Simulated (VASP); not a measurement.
# ZrB (Pmm2) in VASP: a series of runs

Runs on ZrB. Level: PBE. Tasks: single point, relaxation of cell and atoms.

Everything below comes from runs of VASP 6.6.1. Logs are shortened: lines on timing, memory, paths and dates and some standing lists are left out, and cuts for length are marked.

**1. The cell of the first run**

The structure is orthorhombic, space group Pmm2 (No. 25). The conventional cell has a = 3.306 Å, b = 3.355 Å, c = 2.943 Å, α = 90.00°, β = 90.00°, γ = 90.00°. Within 3.4 Å of Zr (site symmetry mm2) lie 8 B at 2.60 to 2.99 Å and 6 Zr at 2.94 to 3.35 Å. Within 3.4 Å of B (site symmetry mm2) lie 8 Zr at 2.60 to 2.99 Å and 6 B at 2.94 to 3.35 Å.

The cell was built from a structure type or drawn by symmetry, and may not be a known phase.

**2. Single point, PBE**

Input file INCAR:

```
PREC = Accurate
ENCUT = 520
EDIFF = 1E-7
ISMEAR = 0
SIGMA = 0.1
LREAL = F
LASPH = T
NELM = 80
ALGO = Normal
ISIF = 2
LWAVE = F
LCHARG = T
GGA = PE
LELF = T
LVHAR = T
NBANDS = 14
```

Input file KPOINTS:

```
Automatic mesh
0
Gamma
  6 6 6
```

Input file POSCAR:

```
ZrB
1.0
    3.3062878900      0.0000000000      0.0000000000
    0.0000000000      3.3548418900      0.0000000000
    0.0000000000      0.0000000000      2.9433425900
Zr B
1 1
Direct
    0.0000000000      0.5000000000      0.1430201400
    0.5000000000      0.0000000000      0.7684669200
```

Potentials or basis: VASP PAW PBE potentials, release 64 (Zr_sv, B).

Run with:

```sh
cat potpaw_PBE.64/Zr_sv/POTCAR potpaw_PBE.64/B/POTCAR > POTCAR
mpirun -np 1 vasp_std > vasp.out
```

OUTCAR:

```text
PREC = Accurate
   ENCUT = 520
   EDIFF = 1E-7
   ISMEAR = 0
   LREAL = F
   LASPH = T
   NELM = 80
   ISIF = 2
   GGA = PE

 ion  position               nearest neighbor table
   1  0.000  0.500  0.143-   2 2.60   2 2.60   2 2.60   2 2.60   2 2.99   2 2.99   2 2.99   2 2.99

   2  0.500  0.000  0.768-   1 2.60   1 2.60   1 2.60   1 2.60   1 2.99   1 2.99   1 2.99   1 2.99

  LATTYP: Found a simple orthorhombic cell.
 ALAT       =     2.9433425900
 B/A-ratio  =     1.1233105861
 C/A-ratio  =     1.1398067970

  Lattice vectors:

 A1 = (   0.0000000000,   0.0000000000,   2.9433425900)
 A2 = (   3.3062878900,   0.0000000000,   0.0000000000)
 A3 = (   0.0000000000,   3.3548418900,   0.0000000000)

Analysis of symmetry for initial positions (statically):
=====================================================================
 Subroutine PRICEL returns:
 Original cell was already a primitive cell.

 Routine SETGRP: Setting up the symmetry group for a
 simple orthorhombic supercell.

 Subroutine GETGRP returns: Found  4 space group operations
 (whereof  4 operations were pure point group operations)
 out of a pool of  8 trial point group operations.

The static configuration has the point symmetry C_2v.

Analysis of symmetry for dynamics (positions and initial velocities):
=====================================================================
 Subroutine PRICEL returns:
 Original cell was already a primitive cell.

 Routine SETGRP: Setting up the symmetry group for a
 simple orthorhombic supercell.

 Subroutine GETGRP returns: Found  4 space group operations
 (whereof  4 operations were pure point group operations)
 out of a pool of  8 trial point group operations.

The dynamic configuration has the point symmetry C_2v.

 Subroutine INISYM returns: Found  4 space group operations
 (whereof  4 operations are pure point group operations),
 and found     1 'primitive' translations

----------------------------------------------------------------------------------------

                                     Primitive cell

  volume of cell :      32.6478

  direct lattice vectors                    reciprocal lattice vectors
     3.306287890  0.000000000  0.000000000     0.302454001  0.000000000  0.000000000
     0.000000000  3.354841890  0.000000000     0.000000000  0.298076641  0.000000000
     0.000000000  0.000000000  2.943342590     0.000000000  0.000000000  0.339749781

  length of vectors
     3.306287890  3.354841890  2.943342590     0.302454001  0.298076641  0.339749781

  position of ions in fractional coordinates (direct lattice)
     0.000000000  0.500000000  0.143020140
     0.500000000  0.000000000  0.768466920

  ion indices of the primitive-cell ions
   primitive index   ion index
                 1           1
                 2           2

----------------------------------------------------------------------------------------

 KPOINTS: Automatic mesh

Automatic generation of k-mesh.
 Grid dimensions read from file:
 generate k-points for:    6    6    6

 Generating k-lattice:

  Cartesian coordinates                     Fractional coordinates (reciprocal lattice)
     0.050409000  0.000000000  0.000000000     0.166666667  0.000000000  0.000000000
     0.000000000  0.049679440  0.000000000     0.000000000  0.166666667  0.000000000
     0.000000000  0.000000000  0.056624963     0.000000000  0.000000000  0.166666667

  Length of vectors
     0.050409000  0.049679440  0.056624963

  Shift w.r.t. Gamma in fractional coordinates (k-lattice)
     0.000000000  0.000000000  0.000000000

 Subroutine IBZKPT returns following result:
 ===========================================

 Found     64 irreducible k-points:

 Following reciprocal coordinates:
            Coordinates               Weight
  0.000000  0.000000  0.000000      1.000000
  0.166667  0.000000  0.000000      2.000000
  0.333333  0.000000  0.000000      2.000000
  0.500000  0.000000  0.000000      1.000000
  0.000000  0.166667  0.000000      2.000000
  0.166667  0.166667  0.000000      4.000000
[... 16 lines left out ...]
  0.333333  0.166667  0.166667      8.000000
  0.500000  0.166667  0.166667      4.000000
 [... further k-points ...]
   k-points           NKPTS =     64   k-points in BZ     NKDIM =     64   number of bands    NBANDS=     14
   number of dos      NEDOS =    301   number of ions     NIONS =      2
   total plane-waves  NPLWV =  18816
   dimension x,y,z NGX =    28 NGY =   28 NGZ =   24
   dimension x,y,z NGXF=    56 NGYF=   56 NGZF=   48
   ions per type =               1   1
   NGX,Y,Z   is equivalent  to a cutoff of  14.08, 13.88, 13.56 a.u.
   NGXF,Y,Z  is equivalent  to a cutoff of  28.16, 27.75, 27.11 a.u.
 SYSTEM =  unknown system
   PREC   = accura    normal or accurate (medium, high low for compatibility)
   ISTART =      0    job   : 0-new  1-cont  2-samecut
   ICHARG =      2    charge: 1-file 2-atom 10-const
   ISPIN  =      1    spin polarized calculation?
   LNONCOLLINEAR =      F non collinear calculations
   LSORBIT =      F    spin-orbit coupling
   LASPH  =      T    aspherical Exc in radial PAW
   ENCUT  =  520.0 eV  38.22 Ry    6.18 a.u.   6.15  6.24  5.47*2*pi/ulx,y,z
   NELM   =     80;   NELMIN=  2; NELMDL= -5     # of ELM steps
   EDIFF  = 0.1E-06   stopping-criterion for ELM
   LREAL  =      F    real-space projection
   EDIFFG = 0.1E-05   stopping-criterion for IOM
   NSW    =      0    number of steps for IOM
   IBRION =     -1    ionic relax: 0-MD 1-quasi-New 2-CG
   NFREE  =      0    steps in history (QN), initial steepest desc. (CG)
   ISIF   =      2    stress and relaxation
   ISYM   =      2    0-nonsym 1-usesym 2-fastsym
   POTIM  = 0.5000    time-step for ionic-motion
   TEBEG  =    0.0;   TEEND  =   0.0 temperature during run
   PSTRESS=    0.0 pullay stress
   NELECT =      15.0000    total number of electrons
   NUPDOWN=      -1.0000    fix difference up-down
   EMIN   =  10.00;   EMAX   =-10.00  energy-range for DOS
   EFERMI =   0.00;   METHOD = LEGACY
   ISMEAR =     0;   SIGMA  =   0.10  broadening in eV -4-tet -1-fermi 0-gaus
   EFERMI_NEDOS =   21; number of points for ismear=-14 and -15
   IALGO  =     38    algorithm
   IMIX   =      4    mixing-type and parameters
     AMIX     =   0.40;   BMIX     =  1.00
     AMIX_MAG =   1.60;   BMIX_MAG =  1.00
  volume/ion in A,a.u.               =      16.32       110.16
  Fermi-wavevector in a.u.,A,eV,Ry     =   1.263244  2.387186 21.711995  1.595787
  Thomas-Fermi vector in A             =   2.396611
   LORBIT       =      0    0 simple, 1 ext, 2 COOP (PROOUT), +10 PAW based schemes
   GGA     = PE    functional components
   LHFCALC =     F    Hartree Fock is set to
   AEXX    =    0.0000 exact exchange contribution
   IVDW    =     0    specifies the selected vdW correction
   LEPSILON=     F    determine dielectric tensor
   LRPA    =     F    only Hartree local field effects (RPA)
 non-spin polarized calculation
 Gauss-broadening in eV      SIGMA  =   0.10
  energy-cutoff  :      520.00
  volume of cell :       32.65
 maximum number of plane-waves:       896
 NGX is ok and might be reduce to    28
   NGX = 13   NGY = 13   NGZ = 11

 number of electron      15.0000000 magnetization

 Free energy of the ion-electron system (eV)
  ---------------------------------------------------
  ext. energy  EPLUGINS =         0.00000000
  ---------------------------------------------------
  free energy    TOTEN  =       -14.71145727 eV

  energy without entropy =      -14.69979933  energy(sigma->0) =      -14.70562830

 E-fermi :   7.5407     XC(G=0): -11.0573

 val. band max:        7.5122464484   @ k =   0.1667   0.0000   0.3333
 cond. band min:       7.5587554539   @ k =   0.1667   0.1667   0.3333
 fundamental gap:      0.0465090055
 Fermi energy:         7.5406590082

 k-point     1 :       0.0000    0.0000    0.0000
  band No.  band energies     occupation
      1     -41.3125      2.00000
      2     -19.1700      2.00000
      3     -19.1536      2.00000
      4     -18.7899      2.00000
      5      -1.2750      2.00000
      6       5.7997      2.00000
      7       6.1950      2.00000
      8       9.0143      0.00000
      9       9.2142      0.00000
     10      10.7424      0.00000
     11      12.0840      0.00000
     12      12.1000      0.00000
     13      12.1603      0.00000
     14      15.4184      0.00000

 k-point     2 :       0.1667    0.0000    0.0000
  band No.  band energies     occupation
      1     -41.3041      2.00000
      2     -19.2626      2.00000
      3     -19.1590      2.00000
      4     -18.7820      2.00000
      5      -0.8583      2.00000
      6       5.6830      2.00000
      7       6.0921      2.00000
      8       7.9578      0.00000
      9       9.2280      0.00000
     10      10.7982      0.00000
     11      11.6395      0.00000
     12      12.6030      0.00000
     13      13.1827      0.00000
     14      16.1489      0.00000

 k-point     3 :       0.3333    0.0000    0.0000
  band No.  band energies     occupation
      1     -41.2872      2.00000
      2     -19.4744      2.00000
      3     -19.1370      2.00000
      4     -18.7662      2.00000
      5       0.2425      2.00000
      6       4.2171      2.00000
      7       6.4148      2.00000
      8       6.8512      2.00000
      9       9.7470      0.00000
     10      10.5981      0.00000
     11      11.9995      0.00000
     12      13.4041      0.00000
     13      14.3297      0.00000
     14      16.5249      0.00000
[... 324 lines left out ...]
 k-point    23 :       0.3333    0.1667    0.1667
  band No.  band energies     occupation
      1     -41.2503      2.00000
      2     -19.4249      2.00000
      3     -19.1985      2.00000
      4     -19.0333      2.00000
      5       0.7387      2.00000
      6       4.8058      2.00000
      7       6.1516      2.00000
      8       7.4882      1.54187
      9       8.7285      0.00000
     10       9.9883      0.00000
     11      11.8426      0.00000
     12      12.7149      0.00000
     13      14.3253      0.00000
     14      16.9697      0.00000

 k-point    24 :       0.5000    0.1667    0.1667
  band No.  band energies     occupation
      1     -41.2420      2.00000
      2     -19.5238      2.00000
      3     -19.1865      2.00000
      4     -19.0235      2.00000
      5       1.3403      2.00000
      6       3.9294      2.00000
      7       6.0659      2.00000
      8       7.6222      0.24889
      9       8.8321      0.00000
     10      10.3034      0.00000
     11      12.2585      0.00000
     12      12.4082      0.00000
     13      14.8983      0.00000
     14      17.5433      0.00000

 [... further k-points ...]

------------------------ aborting loop because EDIFF is reached ----------------------------------------

  FORCE on cell =-STRESS in cart. coord.  units (eV):
  Direction    XX          YY          ZZ          XY          YZ          ZX
  --------------------------------------------------------------------------------------
  -------------------------------------------------------------------------------------
  Total       -3.2524165     -3.3053795     -3.3008659      0.0000000      0.0000000      0.0000000
  in kB     -159.6111422   -162.2102822   -161.9887753      0.0000000      0.0000000      0.0000000
  external PRESSURE =    -161.2700666 kB  Pullay stress =       0.0000000 kB

 VOLUME and BASIS-vectors are now :
 -----------------------------------------------------------------------------
  energy-cutoff  :      520.00
  volume of cell :       32.65
      direct lattice vectors                 reciprocal lattice vectors
     3.306287890  0.000000000  0.000000000     0.302454001  0.000000000  0.000000000
     0.000000000  3.354841890  0.000000000     0.000000000  0.298076641  0.000000000
     0.000000000  0.000000000  2.943342590     0.000000000  0.000000000  0.339749781

 POSITION                                       TOTAL-FORCE (eV/Angst)
 -----------------------------------------------------------------------------------
      0.00000      1.67742      0.42096         0.000000      0.000000      0.131129
      1.65314      0.00000      2.26186         0.000000      0.000000     -0.131129
 -----------------------------------------------------------------------------------
    total drift:                                0.000000      0.000000      0.000046

  FREE ENERGIE OF THE ION-ELECTRON SYSTEM (eV)
  ---------------------------------------------------
  free  energy   TOTEN  =       -14.7114572703 eV

  energy  without entropy=      -14.6997993255  energy(sigma->0) =      -14.70562830
```

Wall time 18 s (1 thread of AMD EPYC 9R45 (Zen 5), shared host); peak memory 0.14 GiB.

What came out:

```
Free energy            : -14.7115 eV
Pressure               : -16.1 GPa
Largest force          : 0.131 eV/Å
Band gap on the k mesh : zero (an odd number of electrons rules out a gap without spin polarisation)
```

Forces in eV/Å, atoms in the order of the input:
```
Zr   0.000  0.000  0.131
B    0.000  0.000 -0.131
```

Stress tensor (GPa, compression positive):
```
-15.96   0.00   0.00
  0.00 -16.22   0.00
  0.00   0.00 -16.20
```

Levels at points of the mesh, in eV from the Fermi level:
| k point | band 3 | band 4 | band 5 | band 6 | band 7 | band 8 | band 9 | band 10 | band 11 | band 12 |
| --- | --- | --- | --- | --- | --- | --- | --- | --- | --- | --- |
| (0.00, 0.00, 0.00) | -26.69 | -26.33 | -8.82 | -1.74 | -1.35 | 1.47 | 1.67 | 3.20 | 4.54 | 4.56 |
| (0.50, 0.00, 0.00) | -26.67 | -26.30 | -6.25 | -4.63 | -1.09 | -0.90 | 1.82 | 4.54 | 4.56 | 5.69 |
| (0.00, 0.50, 0.00) | -26.66 | -26.30 | -6.33 | -4.66 | -0.95 | -0.89 | 1.82 | 4.25 | 4.61 | 5.71 |
| (0.50, 0.50, 0.00) | -27.02 | -26.27 | -6.81 | -1.72 | -1.66 | -1.18 | 3.14 | 3.21 | 3.99 | 4.84 |
| (0.00, 0.00, 0.50) | -26.59 | -26.58 | -5.67 | -4.13 | -0.62 | -0.41 | -0.07 | 3.78 | 6.22 | 6.23 |
| (0.50, 0.00, 0.50) | -26.96 | -26.55 | -5.84 | -1.80 | -1.59 | 0.52 | 0.83 | 1.22 | 4.06 | 4.41 |
| (0.00, 0.50, 0.50) | -26.93 | -26.55 | -5.90 | -1.87 | -1.61 | 0.43 | 1.01 | 1.32 | 4.21 | 4.55 |
| (0.50, 0.50, 0.50) | -26.91 | -26.87 | -4.25 | -3.56 | -3.52 | -2.28 | 5.00 | 5.05 | 5.16 | 6.12 |

Caveat: the cell stands under tension.

**3. Relaxation of cell and atoms, PBE**

Input file INCAR:

```
SYSTEM = ZrB
  PREC = Accurate
  ENCUT = 600
  EDIFF = 1E-6
  ISMEAR = 0
  SIGMA = 0.1
  LREAL = .FALSE.
  LASPH = .TRUE.
  NELM = 80
  ALGO = Normal
  ISIF = 3
  LWAVE = .FALSE.
  LCHARG = .FALSE.
  GGA = PE
  IBRION = 2
  NSW = 90
  EDIFFG = -0.04
```

Input file KPOINTS:

```
regular mesh
0
G
  6 6 6
  0 0 0
```

POSCAR is that of step 2.

Potentials or basis: VASP PAW PBE potentials, release 64 (Zr_sv, B).

Run with:

```sh
cat potpaw_PBE.64/Zr_sv/POTCAR potpaw_PBE.64/B/POTCAR > POTCAR
mpirun -np 1 vasp_std > vasp.out
```

It took 84 s on 1 thread of AMD EPYC 9R45 (Zen 5), shared host; peak memory 0.15 GiB.

Results (log left out):

| Property | Result |
| --- | --- |
| Free energy | -15.0834 eV |
| Relaxed volume | 13.75 Å³/atom |
| Relaxed cell | a = 3.167 Å, b = 3.173 Å, c = 2.736 Å, α = 90.00°, β = 90.00°, γ = 90.00° |
| Space group after relaxing (to 0.1 Å) | P4/mmm (No. 123) |
| Energy gained by relaxing | 185.9 meV/atom |
| Ionic steps | 10 |
| Pressure after relaxing | 0.0 GPa |
| Band gap on the k mesh | zero (an odd number of electrons rules out a gap without spin polarisation) |

Stress tensor (GPa, compression positive):
```
 0.28  0.00  0.00
 0.00 -0.06  0.00
 0.00  0.00 -0.08
```

The path:
| step | energy change (eV) | largest force (eV/Å) | pressure (GPa) | volume (Å³) |
| --- | --- | --- | --- | --- |
| 1 | 0.0000 | 0.1316 | -16.12 | 32.65 |
| 2 | -0.1079 | 1.1328 | 18.72 | 25.49 |
| 3 | -0.2522 | 0.6719 | -0.02 | 28.26 |
| 4 | -0.2918 | 0.5586 | 0.24 | 27.95 |
| 5 | -0.3438 | 0.2498 | 3.26 | 27.01 |
| 6 | -0.3669 | 0.0632 | -0.87 | 27.66 |
| 7 | -0.3675 | 0.0348 | -1.53 | 27.78 |
| 8 | -0.3714 | 0.0014 | 0.21 | 27.47 |
| 9 | -0.3714 | 0.0007 | 0.11 | 27.48 |
| 10 | -0.3717 | 0.0018 | 0.05 | 27.49 |

Final structure:
```
Zr B
1.0
     3.16695    0.00000    0.00000
     0.00000    3.17275    0.00000
     0.00000    0.00000    2.73635
Zr B
1 1
Direct
  0.00000 0.50000 0.20590
  0.50000 0.00000 0.70559
```

Levels at points of the mesh, in eV from the Fermi level:
```tsv
k point	band 6	band 7	band 8	band 9	band 10	band 11
(0.00, 0.00, 0.00)	-1.99	-1.96	1.67	1.70	3.63	4.44
(0.50, 0.00, 0.00)	-5.33	-1.37	-1.29	1.74	5.10	5.62
(0.00, 0.50, 0.00)	-5.33	-1.34	-1.30	1.73	5.06	5.63
(0.50, 0.50, 0.00)	-1.88	-1.87	-1.44	3.80	3.81	5.25
(0.00, 0.00, 0.50)	-5.13	-1.13	-1.10	-0.18	4.52	7.69
(0.50, 0.00, 0.50)	-2.08	-0.97	-0.38	1.00	2.17	3.14
(0.00, 0.50, 0.50)	-2.08	-0.96	-0.40	1.02	2.20	3.16
(0.50, 0.50, 0.50)	-4.67	-4.44	-2.87	6.14	7.35	7.37
```

Caveat: the volume moved by over 15 % at a fixed basis, so the end points are rough.
